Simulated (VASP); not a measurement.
# AlCu3 (I4mm) in VASP: single point with r2SCAN

Aim: the single point of AlCu3 with r2SCAN.

Everything below comes from runs of VASP 6.6.1. Logs are shortened: lines on timing, memory, paths and dates and some standing lists are left out, and cuts for length are marked.

## (1) The cell of the first run

It takes space group I4mm (No. 107, tetragonal). The conventional cell has a = 4.088 Å, b = 4.088 Å, c = 5.781 Å, α = 90.00°, β = 90.00°, γ = 90.00°. Within 3.1 Å of Al (site symmetry 4mm) lie 14 Cu at 2.38 to 3.06 Å. Within 3.3 Å of Cu (site symmetry 4mm) lie 8 Cu at 2.47 to 2.53 Å and 6 Al at 2.73 to 3.06 Å. Cu (site symmetry 2mm) has 4 Al at 2.38 to 2.63 Å and 10 Cu at 2.47 to 2.89 Å within 3.1 Å.

## (2) Single point, r2SCAN (atoms displaced along a vibrational mode)

The input, POSCAR:

```
AlCu3
1.0
    0.0000000000      2.8906715113      2.8906715113
    2.8906715113      0.0000000000      2.8906715113
    2.8906715113      2.8906715113      0.0000000000
Al Cu
1 3
Direct
   -0.0302697832      0.0302697832      0.0302697832
    0.4982299546      0.5017700454      0.5017700454
    0.2573112755      0.2426887245      0.2426887245
    0.7573112755      0.7426887245      0.7426887245
```

The input, INCAR.step1:

```
SYSTEM = AlCu3
ALGO = Normal ; EDIFF = 1E-4
ENCUT = 520 ; GGA = PE
ISMEAR = 0 ; LASPH = .True.
LCHARG = .False. ; LREAL = .False.
LWAVE = .True. ; NBANDS = 26
NELM = 60 ; PREC = Accurate
SIGMA = 0.15
```

The input, INCAR.step2:

```
SYSTEM = AlCu3
ALGO = Normal ; EDIFF = 1E-6
ENCUT = 520 ; ISIF = 2
ISMEAR = 0 ; ISTART = 1
LASPH = .True. ; LCHARG = .False.
LMIXTAU = .True. ; LREAL = .False.
LWAVE = .False. ; METAGGA = R2SCAN
NBANDS = 26 ; NELM = 60
PREC = Accurate ; SIGMA = 0.15
```

The input, KPOINTS:

```
k-points
0
Gamma
  14 14 14
  0 0 0
```

Potentials or basis: VASP PAW PBE potentials, release 64 (Al, Cu).

Run with:

```sh
cat potpaw_PBE.64/Al/POTCAR potpaw_PBE.64/Cu/POTCAR > POTCAR
cp INCAR.step1 INCAR
mpirun -np 1 vasp_std > vasp.out
cp INCAR.step2 INCAR
mpirun -np 1 vasp_std > vasp.out
```

OUTCAR:

```text
SYSTEM = AlCu3
   EDIFF = 1E-6
   ENCUT = 520
   ISIF = 2
   ISMEAR = 0
   ISTART = 1
   LASPH = .True.
   LREAL = .False.
   METAGGA = R2SCAN
   NELM = 60
   PREC = Accurate

 ion  position               nearest neighbor table
   1  0.970  0.030  0.030-   4 2.38   4 2.38   3 2.38   3 2.38   4 2.63   3 2.63   3 2.63   4 2.63
                             2 2.73   2 2.90   2 2.90   2 2.90   2 2.90   2 3.06
   2  0.498  0.502  0.502-   3 2.47   3 2.47   4 2.47   4 2.47   3 2.53   4 2.53   4 2.53   3 2.53
                             1 2.73   1 2.90   1 2.90   1 2.90   1 2.90   1 3.06
   3  0.257  0.243  0.243-   1 2.38   1 2.38   2 2.47   2 2.47   2 2.53   2 2.53   1 2.63   1 2.63

   4  0.757  0.743  0.743-   1 2.38   1 2.38   2 2.47   2 2.47   2 2.53   2 2.53   1 2.63   1 2.63

  LATTYP: Found a face centered cubic cell.
 ALAT       =     5.7813430226

  Lattice vectors:

 A1 = (   0.0000000000,   2.8906715113,   2.8906715113)
 A2 = (   2.8906715113,   0.0000000000,   2.8906715113)
 A3 = (   2.8906715113,   2.8906715113,   0.0000000000)

Analysis of symmetry for initial positions (statically):
=====================================================================
 Subroutine PRICEL returns:
 Original cell was already a primitive cell.

 Routine SETGRP: Setting up the symmetry group for a
 face centered cubic supercell.

 Subroutine GETGRP returns: Found  8 space group operations
 (whereof  8 operations were pure point group operations)
 out of a pool of 48 trial point group operations.

The static configuration has the point symmetry C_4v.

Analysis of symmetry for dynamics (positions and initial velocities):
=====================================================================
 Subroutine PRICEL returns:
 Original cell was already a primitive cell.

 Routine SETGRP: Setting up the symmetry group for a
 face centered cubic supercell.

 Subroutine GETGRP returns: Found  8 space group operations
 (whereof  8 operations were pure point group operations)
 out of a pool of 48 trial point group operations.

The dynamic configuration has the point symmetry C_4v.

 Subroutine INISYM returns: Found  8 space group operations
 (whereof  8 operations are pure point group operations),
 and found     1 'primitive' translations

----------------------------------------------------------------------------------------

                                     Primitive cell

  volume of cell :      48.3088

  direct lattice vectors                    reciprocal lattice vectors
     0.000000000  2.890671511  2.890671511    -0.172970190  0.172970190  0.172970190
     2.890671511  0.000000000  2.890671511     0.172970190 -0.172970190  0.172970190
     2.890671511  2.890671511  0.000000000     0.172970190  0.172970190 -0.172970190

  length of vectors
     4.088026856  4.088026856  4.088026856     0.299593157  0.299593157  0.299593157

  position of ions in fractional coordinates (direct lattice)
     0.969730217  0.030269783  0.030269783
     0.498229955  0.501770045  0.501770045
     0.257311276  0.242688724  0.242688724
     0.757311276  0.742688724  0.742688724

  ion indices of the primitive-cell ions
   primitive index   ion index
                 1           1
                 2           2
                 3           3
                 4           4

----------------------------------------------------------------------------------------

 KPOINTS: k-points

Automatic generation of k-mesh.
 Grid dimensions read from file:
 generate k-points for:   14   14   14

 Generating k-lattice:

  Cartesian coordinates                     Fractional coordinates (reciprocal lattice)
    -0.012355014  0.012355014  0.012355014     0.071428571  0.000000000  0.000000000
     0.012355014 -0.012355014  0.012355014     0.000000000  0.071428571  0.000000000
     0.012355014  0.012355014 -0.012355014     0.000000000  0.000000000  0.071428571

  Length of vectors
     0.021399511  0.021399511  0.021399511

  Shift w.r.t. Gamma in fractional coordinates (k-lattice)
     0.000000000  0.000000000  0.000000000

 Subroutine IBZKPT returns following result:
 ===========================================

 Found    244 irreducible k-points:

 Following reciprocal coordinates:
            Coordinates               Weight
  0.000000  0.000000  0.000000      1.000000
  0.071429  0.000000  0.000000      8.000000
  0.142857  0.000000  0.000000      8.000000
  0.214286  0.000000  0.000000      8.000000
  0.285714  0.000000  0.000000      8.000000
  0.357143  0.000000  0.000000      8.000000
[... 16 lines left out ...]
 -0.428571  0.071429  0.000000     16.000000
  0.000000 -0.428571  0.071429      8.000000
 [... further k-points ...]
   k-points           NKPTS =    244   k-points in BZ     NKDIM =    244   number of bands    NBANDS=     26
   number of dos      NEDOS =    301   number of ions     NIONS =      4
   total plane-waves  NPLWV =  27000
   dimension x,y,z NGX =    30 NGY =   30 NGZ =   30
   dimension x,y,z NGXF=    60 NGYF=   60 NGZF=   60
   ions per type =               1   3
   NGX,Y,Z   is equivalent  to a cutoff of  12.20, 12.20, 12.20 a.u.
   NGXF,Y,Z  is equivalent  to a cutoff of  24.40, 24.40, 24.40 a.u.
 SYSTEM =  AlCu3
   PREC   = accura    normal or accurate (medium, high low for compatibility)
   ISTART =      1    job   : 0-new  1-cont  2-samecut
   ICHARG =      0    charge: 1-file 2-atom 10-const
   ISPIN  =      1    spin polarized calculation?
   LNONCOLLINEAR =      F non collinear calculations
   LSORBIT =      F    spin-orbit coupling
   LASPH  =      T    aspherical Exc in radial PAW
   ENCUT  =  520.0 eV  38.22 Ry    6.18 a.u.   7.60  7.60  7.60*2*pi/ulx,y,z
   NELM   =     60;   NELMIN=  2; NELMDL=  0     # of ELM steps
   EDIFF  = 0.1E-05   stopping-criterion for ELM
   LREAL  =      F    real-space projection
   EDIFFG = 0.1E-04   stopping-criterion for IOM
   NSW    =      0    number of steps for IOM
   IBRION =     -1    ionic relax: 0-MD 1-quasi-New 2-CG
   NFREE  =      0    steps in history (QN), initial steepest desc. (CG)
   ISIF   =      2    stress and relaxation
   ISYM   =      2    0-nonsym 1-usesym 2-fastsym
   POTIM  = 0.5000    time-step for ionic-motion
   TEBEG  =    0.0;   TEEND  =   0.0 temperature during run
   PSTRESS=    0.0 pullay stress
   NELECT =      36.0000    total number of electrons
   NUPDOWN=      -1.0000    fix difference up-down
   EMIN   =  10.00;   EMAX   =-10.00  energy-range for DOS
   EFERMI =   0.00;   METHOD = LEGACY
   ISMEAR =     0;   SIGMA  =   0.15  broadening in eV -4-tet -1-fermi 0-gaus
   EFERMI_NEDOS =   21; number of points for ismear=-14 and -15
   IALGO  =     38    algorithm
   IMIX   =      4    mixing-type and parameters
     AMIX     =   0.40;   BMIX     =  1.00
     AMIX_MAG =   1.60;   BMIX_MAG =  1.00
  volume/ion in A,a.u.               =      12.08        81.50
  Fermi-wavevector in a.u.,A,eV,Ry     =   1.484227  2.804782 29.972670  2.202929
  Thomas-Fermi vector in A             =   2.597790
   LORBIT       =      0    0 simple, 1 ext, 2 COOP (PROOUT), +10 PAW based schemes
   METAGGA = R2SCAN    functional components
   LHFCALC =     F    Hartree Fock is set to
   AEXX    =    0.0000 exact exchange contribution
   IVDW    =     0    specifies the selected vdW correction
   LEPSILON=     F    determine dielectric tensor
   LRPA    =     F    only Hartree local field effects (RPA)
 non-spin polarized calculation
 Gauss-broadening in eV      SIGMA  =   0.15
  energy-cutoff  :      520.00
  volume of cell :       48.31
 maximum number of plane-waves:      1317
   NGX = 15   NGY = 15   NGZ = 15

 number of electron      35.9999995 magnetization

 Free energy of the ion-electron system (eV)
  ---------------------------------------------------
  ext. energy  EPLUGINS =         0.00000000
  ---------------------------------------------------
  free energy    TOTEN  =       -39.77931105 eV

  energy without entropy =      -39.76721883  energy(sigma->0) =      -39.77326494

 E-fermi :   8.5167     XC(G=0): -13.3267

 val. band max:        8.5151079817   @ k =   0.1429   0.0714   0.2857
 cond. band min:       8.5334455932   @ k =   0.3571   0.2143   0.0000
 fundamental gap:      0.0183376115
 Fermi energy:         8.5166983723

 k-point     1 :       0.0000    0.0000    0.0000
  band No.  band energies     occupation
      1      -2.5995      2.00000
      2       3.4402      2.00000
      3       3.5585      2.00000
      4       3.6766      2.00000
      5       3.6766      2.00000
      6       3.7948      2.00000
[... 18 lines left out ...]
     25      15.6394      0.00000
     26      15.7487      0.00000

 k-point     2 :       0.0714    0.0000    0.0000
  band No.  band energies     occupation
      1      -2.5256      2.00000
      2       3.4363      2.00000
      3       3.5382      2.00000
      4       3.6605      2.00000
      5       3.7285      2.00000
      6       3.8180      2.00000
[... 18 lines left out ...]
     25      15.4624      0.00000
     26      15.7102      0.00000

 k-point     3 :       0.1429    0.0000    0.0000
  band No.  band energies     occupation
      1      -2.3049      2.00000
      2       3.4235      2.00000
      3       3.5229      2.00000
      4       3.6058      2.00000
      5       3.8343      2.00000
      6       3.8920      2.00000
[... 18 lines left out ...]
     25      15.1310      0.00000
     26      16.0187      0.00000

 k-point     4 :       0.2143    0.0000    0.0000
  band No.  band energies     occupation
      1      -1.9412      2.00000
      2       3.3412      2.00000
      3       3.5349      2.00000
      4       3.5582      2.00000
      5       3.9587      2.00000
      6       3.9968      2.00000
[... 18 lines left out ...]
     25      15.5560      0.00000
     26      16.8032      0.00000
[... 496 lines left out ...]
      1       0.4126      2.00000
      2       1.2327      2.00000
      3       3.6377      2.00000
      4       3.7158      2.00000
      5       4.1609      2.00000
      6       4.2370      2.00000
[... 18 lines left out ...]
     25      19.3844      0.00000
     26      20.9780      0.00000

 k-point    23 :      -0.4286    0.0714    0.0000
  band No.  band energies     occupation
      1       0.1953      2.00000
      2       1.4608      2.00000
      3       3.6442      2.00000
      4       3.6964      2.00000
      5       4.1303      2.00000
      6       4.2496      2.00000
[... 18 lines left out ...]
     25      18.9265      0.00000
     26      20.5881      0.00000

 k-point    24 :       0.0000   -0.4286    0.0714
  band No.  band energies     occupation
      1       0.1974      2.00000
      2       1.4577      2.00000
      3       3.6578      2.00000
      4       3.6830      2.00000
      5       4.1467      2.00000
      6       4.2517      2.00000
[... 18 lines left out ...]
     25      18.9161      0.00000
     26      20.5700      0.00000

 [... further k-points ...]

------------------------ aborting loop because EDIFF is reached ----------------------------------------

  FORCE on cell =-STRESS in cart. coord.  units (eV):
  Direction    XX          YY          ZZ          XY          YZ          ZX
  --------------------------------------------------------------------------------------
  -------------------------------------------------------------------------------------
  Total        0.3197288      0.7181675      0.7181675      0.0000000      0.0000000      0.0000000
  in kB       10.6039126     23.8182644     23.8182644      0.0000000      0.0000000      0.0000000
  external PRESSURE =      19.4134805 kB  Pullay stress =       0.0000000 kB

 VOLUME and BASIS-vectors are now :
 -----------------------------------------------------------------------------
  energy-cutoff  :      520.00
  volume of cell :       48.31
      direct lattice vectors                 reciprocal lattice vectors
     0.000000000  2.890671511  2.890671511    -0.172970190  0.172970190  0.172970190
     2.890671511  0.000000000  2.890671511     0.172970190 -0.172970190  0.172970190
     2.890671511  2.890671511  0.000000000     0.172970190  0.172970190 -0.172970190

 POSITION                                       TOTAL-FORCE (eV/Angst)
 -----------------------------------------------------------------------------------
      0.17500      2.89067      2.89067        -1.570559      0.000000      0.000000
      2.90090      2.89067      2.89067        -0.192900      0.000000      0.000000
      1.40307      1.44534      1.44534         0.881729      0.000000      0.000000
      4.29374      4.33601      4.33601         0.881729     -0.000000     -0.000000
 -----------------------------------------------------------------------------------
    total drift:                               -0.002379      0.000058      0.000059

  FREE ENERGIE OF THE ION-ELECTRON SYSTEM (eV)
  ---------------------------------------------------
  free  energy   TOTEN  =       -39.7793110545 eV

  energy  without entropy=      -39.7672188257  energy(sigma->0) =      -39.77326494
```

Run time: 8.5 min. Hardware: 1 thread of Intel Xeon 6975P-C (Granite Rapids), shared host; peak memory 0.37 GiB.

Results:

* Free energy: -39.7793 eV
* Pressure: 1.9 GPa
* Largest force: 1.571 eV/Å
* Band gap on the k mesh: zero (bands 18 and 19 overlap by 5.76 eV)

Forces in eV/Å, atoms in the order of the input:
```
Al  -1.571  0.000  0.000
Cu  -0.193  0.000  0.000
Cu   0.882  0.000  0.000
Cu   0.882  0.000  0.000
```

Levels at points of the mesh, in eV from the Fermi level:
```
           k point  band 15  band 16  band 17  band 18  band 19  band 20  band 21  band 22
(0.00, 0.00, 0.00)    -2.66    -2.64     3.52     3.52     3.90     4.23     4.61     4.61
(0.50, 0.00, 0.00)    -2.59    -2.58    -2.29     2.59     2.61     3.11     3.15     4.02
(0.50, 0.50, 0.00)    -2.47    -2.44    -2.28    -2.25    -2.23     2.09     2.48    11.39
(0.00, 0.50, 0.50)    -2.55    -2.48    -2.25    -2.25    -2.22     2.09     2.52    11.35
```

Caveat: the cell differs from its parent crystal (atoms displaced along a vibrational mode); the PAW data sets were made with another functional, which shifts forces and pressure a little.
